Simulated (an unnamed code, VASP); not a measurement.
# Zr2B in VASP and in the unnamed code

File POSCAR:

```
Zr2B
1.0
    4.2452111776      0.0000000000      0.0000000000
    0.0000000000      5.1812474810      0.0000000000
    0.0000000000      0.0000000000      3.2344829978
Zr B
4 2
Direct
    0.2004000000      0.3787000000      0.0000000000
    0.7996000000      0.6213000000      0.0000000000
    0.7004000000      0.1213000000      0.5000000000
    0.2996000000      0.8787000000      0.5000000000
    0.0000000000      0.0000000000      0.0000000000
    0.5000000000      0.5000000000      0.5000000000
```

File INCAR.step1:

```
SYSTEM = Zr2B
  PREC = Accurate
  ENCUT = 600
  ISMEAR = 0
  SIGMA = 0.1
  LREAL = .FALSE.
  LASPH = .TRUE.
  NELM = 100
  GGA = PE
  ALGO = Normal
  EDIFF = 1E-4
  LWAVE = .TRUE.
  LCHARG = .FALSE.
```

Contents of INCAR.step2:

```
SYSTEM = Zr2B
  PREC = Accurate
  ENCUT = 600
  EDIFF = 1E-6
  ISMEAR = 0
  SIGMA = 0.1
  LREAL = .FALSE.
  LASPH = .TRUE.
  NELM = 100
  ALGO = Normal
  ISIF = 3
  LWAVE = .FALSE.
  LCHARG = .FALSE.
  METAGGA = R2SCAN
  LMIXTAU = .TRUE.
  IBRION = 2
  NSW = 90
  EDIFFG = -0.04
  ISTART = 1
```

Contents of KPOINTS:

```
regular mesh
0
G
  4 4 6
  0 0 0
```

Input for the unnamed code:

```yaml
crystal:
  lattice:
    - [4.2452111776, 0.0, 0.0]
    - [0.0, 5.181247481, 0.0]
    - [0.0, 0.0, 3.2344829978]
  atoms:
    - { symbol: Zr, position: [0.2004, 0.3787, 0.0] }
    - { symbol: Zr, position: [0.7996, 0.6213, 0.0] }
    - { symbol: Zr, position: [0.7004, 0.1213, 0.5] }
    - { symbol: Zr, position: [0.2996, 0.8787, 0.5] }
    - { symbol: B, position: [0.0, 0.0, 0.0] }
    - { symbol: B, position: [0.5, 0.5, 0.5] }
basis:
  ecutwfc: 500
kpoints:
  mp_grid: { grid: [4, 4, 6] }
hamiltonian:
  xc: r2scan
scf:
  occupations: { method: gaussian, width: 0.1 }
  lower_state_search: "off"
output:
  forces: true
  stress: true
  eigenvalues: true
relax:
  adjacent_minimum: "off"
  f_tol: 0.04
  max_steps: 70
  cell: { stress_tol: 0.4 }
```

Alike in both runs: task relaxation of cell and atoms; functional r2SCAN; k mesh 4 × 4 × 6; occupations gaussian, width 0.1 eV; no spin polarisation.

|  | VASP | unnamed code |
| --- | --- | --- |
| version | VASP 6.6.1 | unnamed code |
| potentials or method | VASP PAW PBE potentials, release 64 (Zr_sv, B), cutoff 600 eV | scalar-relativistic, plane waves, PAW |
| valence electrons in the cell | 54 | 54 |

```tsv
	VASP	unnamed code	unnamed code less VASP
gap on the k mesh at the Fermi level, each at its own relaxed structure (eV)	none	none	-
relaxed volume (Å³/atom)	18.63	18.65	+0.015
relaxed cell length with the largest relative difference (Å)	5.625	5.632	+0.0070
```

VASP's potentials were made for PBE, not for r2SCAN. A gap of «none» marks a metal or a gap that the smearing closes.

The k mesh is coarse, so the values compare programs but aren't converged. Noted on VASP's run: the volume moved by over 15 %.

Cost of the runs:

- unnamed code: 6.1 min of wall time on 1 thread (processor not recorded), started by `dft run input.yaml --threads 1 --pin off --max-ram 2560MiB --backend cpu --events-out ev --progress --plain --runs-dir out`.

Each time is that of a single run on a shared host, so it is rough. The unnamed code's time covers its whole relaxation, of 13 steps. The unnamed code was a development build. These times show the scale of the cost.
